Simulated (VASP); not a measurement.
# Al3Ru4 (Pm-3m) in VASP: notebook

The runs below take Al3Ru4 through single point, with PBE.

Program: VASP 6.6.1. These are calculated values, not measurements. Logs are shortened: lines on timing, memory, paths and dates and some standing lists are left out, and cuts for length are marked.

### 1 The cell of the first run

Symmetry: Pm-3m, No. 221, cubic system. The conventional cell has a = 4.848 Å, b = 4.848 Å, c = 4.848 Å, α = 90.00°, β = 90.00°, γ = 90.00°. Al (site symmetry 4/mmm) has 6 Ru at 2.42 Å within 3.2 Å. Within 3.2 Å of Ru (site symmetry m-3m) lie 6 Al at 2.42 Å. Ru (site symmetry 4/mmm) has 4 Al at 2.42 Å within 3.2 Å.

The cell was generated, and may not be a known phase.

### 2 Single point, PBE

INCAR reads:

```
SYSTEM = Al3Ru4
ALGO     = Normal         ! electronic algorithm
EDIFF    = 1E-6           ! SCF threshold, eV
ENCUT    = 500            ! plane-wave cutoff, eV
GGA      = PE             ! functional
GGA_COMPAT= .False.      
ISIF     = 2              ! what is computed and relaxed
ISMEAR   = 0              ! smearing method
LASPH    = .True.         ! aspherical terms in the spheres
LCHARG   = .False.        ! write CHGCAR
LREAL    = .False.        ! projectors in reciprocal space
LWAVE    = .False.        ! write WAVECAR
NBANDS   = 42             ! bands
NELM     = 120            ! most SCF steps
PREC     = Accurate       ! precision mode
SIGMA    = 0.2            ! smearing width, eV
```

KPOINTS reads:

```
k-points
0
Gamma
  4 4 4
  0 0 0
```

POSCAR reads:

```
Al3Ru4
1.0
    4.8482763283      0.0000000000      0.0000000000
    0.0000000000      4.8482763283      0.0000000000
    0.0000000000      0.0000000000      4.8482763283
Al Ru
3 4
Direct
    0.5000000000      0.5000000000      0.0000000000
    0.0000000000      0.5000000000      0.5000000000
    0.5000000000      0.0000000000      0.5000000000
    0.5000000000      0.5000000000      0.5000000000
    0.5000000000      0.0000000000      0.0000000000
    0.0000000000      0.5000000000      0.0000000000
    0.0000000000      0.0000000000      0.5000000000
```

Potentials or basis: VASP PAW PBE potentials, release 64 (Al, Ru_pv).

Command:

```bash
$ cat potpaw_PBE.64/Al/POTCAR potpaw_PBE.64/Ru_pv/POTCAR > POTCAR
$ mpirun -np 1 vasp_std > vasp.out
```

OUTCAR:

```text
SYSTEM = Al3Ru4
   EDIFF = 1E-6
   ENCUT = 500
   GGA = PE
   ISIF = 2
   ISMEAR = 0
   LASPH = .True.
   LREAL = .False.
   NELM = 120
   PREC = Accurate

 ion  position               nearest neighbor table
   1  0.500  0.500  0.000-   4 2.42   5 2.42   6 2.42   4 2.42   5 2.42   6 2.42
   2  0.000  0.500  0.500-   4 2.42   6 2.42   7 2.42   6 2.42   7 2.42   4 2.42
   3  0.500  0.000  0.500-   4 2.42   5 2.42   7 2.42   5 2.42   4 2.42   7 2.42
   4  0.500  0.500  0.500-   1 2.42   2 2.42   3 2.42   1 2.42   3 2.42   2 2.42
   5  0.500  0.000  0.000-   1 2.42   3 2.42   3 2.42   1 2.42
   6  0.000  0.500  0.000-   1 2.42   2 2.42   2 2.42   1 2.42
   7  0.000  0.000  0.500-   2 2.42   3 2.42   2 2.42   3 2.42

  LATTYP: Found a simple cubic cell.
 ALAT       =     4.8482763283

  Lattice vectors:

 A1 = (   4.8482763283,   0.0000000000,   0.0000000000)
 A2 = (   0.0000000000,   4.8482763283,   0.0000000000)
 A3 = (   0.0000000000,   0.0000000000,   4.8482763283)

Analysis of symmetry for initial positions (statically):
=====================================================================
 Subroutine PRICEL returns:
 Original cell was already a primitive cell.

 Routine SETGRP: Setting up the symmetry group for a
 simple cubic supercell.

 Subroutine GETGRP returns: Found 48 space group operations
 (whereof 48 operations were pure point group operations)
 out of a pool of 48 trial point group operations.

The static configuration has the point symmetry O_h .

Analysis of symmetry for dynamics (positions and initial velocities):
=====================================================================
 Subroutine PRICEL returns:
 Original cell was already a primitive cell.

 Routine SETGRP: Setting up the symmetry group for a
 simple cubic supercell.

 Subroutine GETGRP returns: Found 48 space group operations
 (whereof 48 operations were pure point group operations)
 out of a pool of 48 trial point group operations.

The dynamic configuration has the point symmetry O_h .

 Subroutine INISYM returns: Found 48 space group operations
 (whereof 48 operations are pure point group operations),
 and found     1 'primitive' translations

----------------------------------------------------------------------------------------

                                     Primitive cell

  volume of cell :     113.9625

  direct lattice vectors                    reciprocal lattice vectors
     4.848276328  0.000000000  0.000000000     0.206258871  0.000000000  0.000000000
     0.000000000  4.848276328  0.000000000     0.000000000  0.206258871  0.000000000
     0.000000000  0.000000000  4.848276328     0.000000000  0.000000000  0.206258871

  length of vectors
     4.848276328  4.848276328  4.848276328     0.206258871  0.206258871  0.206258871

  position of ions in fractional coordinates (direct lattice)
     0.500000000  0.500000000  0.000000000
     0.000000000  0.500000000  0.500000000
     0.500000000  0.000000000  0.500000000
     0.500000000  0.500000000  0.500000000
     0.500000000  0.000000000  0.000000000
     0.000000000  0.500000000  0.000000000
     0.000000000  0.000000000  0.500000000

  ion indices of the primitive-cell ions
   primitive index   ion index
                 1           1
                 2           2
                 3           3
                 4           4
                 5           5
                 6           6
                 7           7

----------------------------------------------------------------------------------------

 KPOINTS: k-points

Automatic generation of k-mesh.
 Grid dimensions read from file:
 generate k-points for:    4    4    4

 Generating k-lattice:

  Cartesian coordinates                     Fractional coordinates (reciprocal lattice)
     0.051564718  0.000000000  0.000000000     0.250000000  0.000000000  0.000000000
     0.000000000  0.051564718  0.000000000     0.000000000  0.250000000  0.000000000
     0.000000000  0.000000000  0.051564718     0.000000000  0.000000000  0.250000000

  Length of vectors
     0.051564718  0.051564718  0.051564718

  Shift w.r.t. Gamma in fractional coordinates (k-lattice)
     0.000000000  0.000000000  0.000000000

 Subroutine IBZKPT returns following result:
 ===========================================

 Found     10 irreducible k-points:

 Following reciprocal coordinates:
            Coordinates               Weight
  0.000000  0.000000  0.000000      1.000000
  0.250000  0.000000  0.000000      6.000000
  0.500000  0.000000  0.000000      3.000000
  0.250000  0.250000  0.000000     12.000000
  0.500000  0.250000  0.000000     12.000000
  0.500000  0.500000  0.000000      3.000000
  0.250000  0.250000  0.250000      8.000000
  0.500000  0.250000  0.250000     12.000000
  0.500000  0.500000  0.250000      6.000000
  0.500000  0.500000  0.500000      1.000000
   k-points           NKPTS =     10   k-points in BZ     NKDIM =     10   number of bands    NBANDS=     42
   number of dos      NEDOS =    301   number of ions     NIONS =      7
   total plane-waves  NPLWV =  46656
   dimension x,y,z NGX =    36 NGY =   36 NGZ =   36
   dimension x,y,z NGXF=    72 NGYF=   72 NGZF=   72
   ions per type =               3   4
   NGX,Y,Z   is equivalent  to a cutoff of  12.34, 12.34, 12.34 a.u.
   NGXF,Y,Z  is equivalent  to a cutoff of  24.69, 24.69, 24.69 a.u.
 SYSTEM =  Al3Ru4
   PREC   = accura    normal or accurate (medium, high low for compatibility)
   ISTART =      0    job   : 0-new  1-cont  2-samecut
   ICHARG =      2    charge: 1-file 2-atom 10-const
   ISPIN  =      1    spin polarized calculation?
   LNONCOLLINEAR =      F non collinear calculations
   LSORBIT =      F    spin-orbit coupling
   LASPH  =      T    aspherical Exc in radial PAW
   ENCUT  =  500.0 eV  36.75 Ry    6.06 a.u.   8.84  8.84  8.84*2*pi/ulx,y,z
   NELM   =    120;   NELMIN=  2; NELMDL= -5     # of ELM steps
   EDIFF  = 0.1E-05   stopping-criterion for ELM
   LREAL  =      F    real-space projection
   EDIFFG = 0.1E-04   stopping-criterion for IOM
   NSW    =      0    number of steps for IOM
   IBRION =     -1    ionic relax: 0-MD 1-quasi-New 2-CG
   NFREE  =      0    steps in history (QN), initial steepest desc. (CG)
   ISIF   =      2    stress and relaxation
   ISYM   =      2    0-nonsym 1-usesym 2-fastsym
   POTIM  = 0.5000    time-step for ionic-motion
   TEBEG  =    0.0;   TEEND  =   0.0 temperature during run
   PSTRESS=    0.0 pullay stress
   NELECT =      65.0000    total number of electrons
   NUPDOWN=      -1.0000    fix difference up-down
   EMIN   =  10.00;   EMAX   =-10.00  energy-range for DOS
   EFERMI =   0.00;   METHOD = LEGACY
   ISMEAR =     0;   SIGMA  =   0.20  broadening in eV -4-tet -1-fermi 0-gaus
   EFERMI_NEDOS =   21; number of points for ismear=-14 and -15
   IALGO  =     38    algorithm
   IMIX   =      4    mixing-type and parameters
     AMIX     =   0.40;   BMIX     =  1.00
     AMIX_MAG =   1.60;   BMIX_MAG =  1.00
  volume/ion in A,a.u.               =      16.28       109.87
  Fermi-wavevector in a.u.,A,eV,Ry     =   1.357663  2.565611 25.078915  1.843248
  Thomas-Fermi vector in A             =   2.484562
   LORBIT       =      0    0 simple, 1 ext, 2 COOP (PROOUT), +10 PAW based schemes
   GGA     = PE    functional components
   LHFCALC =     F    Hartree Fock is set to
   AEXX    =    0.0000 exact exchange contribution
   IVDW    =     0    specifies the selected vdW correction
   LEPSILON=     F    determine dielectric tensor
   LRPA    =     F    only Hartree local field effects (RPA)
 non-spin polarized calculation
 Gauss-broadening in eV      SIGMA  =   0.20
  energy-cutoff  :      500.00
  volume of cell :      113.96
 maximum number of plane-waves:      2945
 NGX is ok and might be reduce to    36

 number of electron      65.0000053 magnetization

 Free energy of the ion-electron system (eV)
  ---------------------------------------------------
  ext. energy  EPLUGINS =         0.00000000
  ---------------------------------------------------
  free energy    TOTEN  =       -44.22060961 eV

  energy without entropy =      -44.02355405  energy(sigma->0) =      -44.12208183

 E-fermi :   8.2502     XC(G=0): -11.6282

 val. band max:        8.1938217158   @ k =   0.5000   0.5000   0.5000
 cond. band min:       8.2636958661   @ k =   0.5000   0.2500   0.2500
 fundamental gap:      0.0698741502
 Fermi energy:         8.2502006133

 k-point     1 :       0.0000    0.0000    0.0000
  band No.  band energies     occupation
      1     -33.8837      2.00000
      2     -33.8837      2.00000
      3     -33.8837      2.00000
      4     -33.6905      2.00000
      5     -33.6905      2.00000
      6     -33.6905      2.00000
[... 34 lines left out ...]
     41      11.9510      0.00000
     42      11.9510      0.00000

 k-point     2 :       0.2500    0.0000    0.0000
  band No.  band energies     occupation
      1     -33.8824      2.00000
      2     -33.8824      2.00000
      3     -33.8824      2.00000
      4     -33.6928      2.00000
      5     -33.6903      2.00000
      6     -33.6903      2.00000
[... 34 lines left out ...]
     41      12.1197      0.00000
     42      13.0749      0.00000

 k-point     3 :       0.5000    0.0000    0.0000
  band No.  band energies     occupation
      1     -33.8812      2.00000
      2     -33.8812      2.00000
      3     -33.8812      2.00000
      4     -33.6951      2.00000
      5     -33.6906      2.00000
      6     -33.6906      2.00000
[... 267 lines left out ...]
      4     -33.7122      2.00000
      5     -33.7028      2.00000
      6     -33.7028      2.00000
[... 34 lines left out ...]
     41      14.8965      0.00000
     42      15.1133      0.00000

 k-point    10 :       0.5000    0.5000    0.5000
  band No.  band energies     occupation
      1     -33.8890      2.00000
      2     -33.8890      2.00000
      3     -33.8890      2.00000
      4     -33.7083      2.00000
      5     -33.7083      2.00000
      6     -33.7083      2.00000
[... 34 lines left out ...]
     41      16.3597      0.00000
     42      16.3597      0.00000

------------------------ aborting loop because EDIFF is reached ----------------------------------------

  FORCE on cell =-STRESS in cart. coord.  units (eV):
  Direction    XX          YY          ZZ          XY          YZ          ZX
  --------------------------------------------------------------------------------------
  -------------------------------------------------------------------------------------
  Total        0.2321647      0.2321647      0.2321647      0.0000000      0.0000000     -0.0000000
  in kB        3.2639582      3.2639582      3.2639582      0.0000000      0.0000000     -0.0000000
  external PRESSURE =       3.2639582 kB  Pullay stress =       0.0000000 kB

 VOLUME and BASIS-vectors are now :
 -----------------------------------------------------------------------------
  energy-cutoff  :      500.00
  volume of cell :      113.96
      direct lattice vectors                 reciprocal lattice vectors
     4.848276328  0.000000000  0.000000000     0.206258871  0.000000000  0.000000000
     0.000000000  4.848276328  0.000000000     0.000000000  0.206258871  0.000000000
     0.000000000  0.000000000  4.848276328     0.000000000  0.000000000  0.206258871

 POSITION                                       TOTAL-FORCE (eV/Angst)
 -----------------------------------------------------------------------------------
      2.42414      2.42414      0.00000         0.000000      0.000000      0.000000
      0.00000      2.42414      2.42414         0.000000      0.000000      0.000000
      2.42414      0.00000      2.42414         0.000000      0.000000      0.000000
      2.42414      2.42414      2.42414         0.000000      0.000000      0.000000
      2.42414      0.00000      0.00000         0.000000      0.000000      0.000000
      0.00000      2.42414      0.00000         0.000000      0.000000      0.000000
      0.00000      0.00000      2.42414         0.000000      0.000000      0.000000
 -----------------------------------------------------------------------------------
    total drift:                                0.000000      0.000000     -0.000000

  FREE ENERGIE OF THE ION-ELECTRON SYSTEM (eV)
  ---------------------------------------------------
  free  energy   TOTEN  =       -44.2206096062 eV

  energy  without entropy=      -44.0235540522  energy(sigma->0) =      -44.12208183
```

It took 37 s on 1 thread of Intel Xeon 8481C, shared host; peak memory 0.21 GiB.

Results:

| Quantity | Value |
| --- | --- |
| Free energy | -44.2206 eV |
| Pressure | 0.3 GPa |
| Band gap on the k mesh | zero (an odd number of electrons rules out a gap without spin polarisation) |

### 3 Single point, PBE

This run uses another cell than the first one, of 17.91 Å³/atom.

INCAR reads:

```
SYSTEM = Al3Ru4
PREC     = Accurate       ! precision mode
ENCUT    = 500            ! plane-wave cutoff, eV
EDIFF    = 1E-6           ! SCF threshold, eV
ISMEAR   = 0              ! smearing method
SIGMA    = 0.2            ! smearing width, eV
LREAL    = .FALSE.        ! projectors in reciprocal space
LASPH    = .TRUE.         ! aspherical terms in the spheres
NELM     = 120            ! most SCF steps
ALGO     = Normal         ! electronic algorithm
ISIF     = 2              ! what is computed and relaxed
LWAVE    = .FALSE.        ! write WAVECAR
LCHARG   = .FALSE.        ! write CHGCAR
GGA      = PE             ! functional
NBANDS   = 42             ! bands
GGA_COMPAT= .FALSE.
```

KPOINTS reads:

```
regular mesh
0
G
  3 3 3
  0 0 0
```

POSCAR reads:

```
Al3Ru4
1.0
    5.0048531109      0.0000000000      0.0000000000
    0.0000000000      5.0048531109      0.0000000000
    0.0000000000      0.0000000000      5.0048531109
Al Ru
3 4
Direct
    0.5000000000      0.0000000000      0.0000000000
    0.0000000000      0.5000000000      0.0000000000
    0.0000000000      0.0000000000      0.5000000000
    0.0000000000      0.5000000000      0.5000000000
    0.5000000000      0.0000000000      0.5000000000
    0.5000000000      0.5000000000      0.0000000000
    0.5000000000      0.5000000000      0.5000000000
```

Potentials or basis: VASP PAW PBE potentials, release 64 (Al, Ru_pv).

Command:

```bash
$ cat potpaw_PBE.64/Al/POTCAR potpaw_PBE.64/Ru_pv/POTCAR > POTCAR
$ mpirun -np 1 vasp_std > vasp.out
```

Run time: 15 s. Hardware: 1 thread of Intel Xeon 8481C, shared host; peak memory 0.2 GiB.

It converged, with:

| Quantity | Value |
| --- | --- |
| Free energy | -44.5681 eV |
| Pressure | -0.7 GPa |
| Band gap on the k mesh | zero (an odd number of electrons rules out a gap without spin polarisation) |

Levels at points of the mesh, in eV from the Fermi level:
| k point | band 29 | band 30 | band 31 | band 32 | band 33 | band 34 |
| --- | --- | --- | --- | --- | --- | --- |
| (0.00, 0.00, 0.00) | -0.12 | -0.12 | -0.12 | 0.08 | 0.08 | 1.08 |

Caveat: the k points lie up to 0.42 Å⁻¹ apart, too coarse for converged energies and pressures of a metal.

The gap in the log of VASP goes by the Fermi energy; the results here count the filled bands.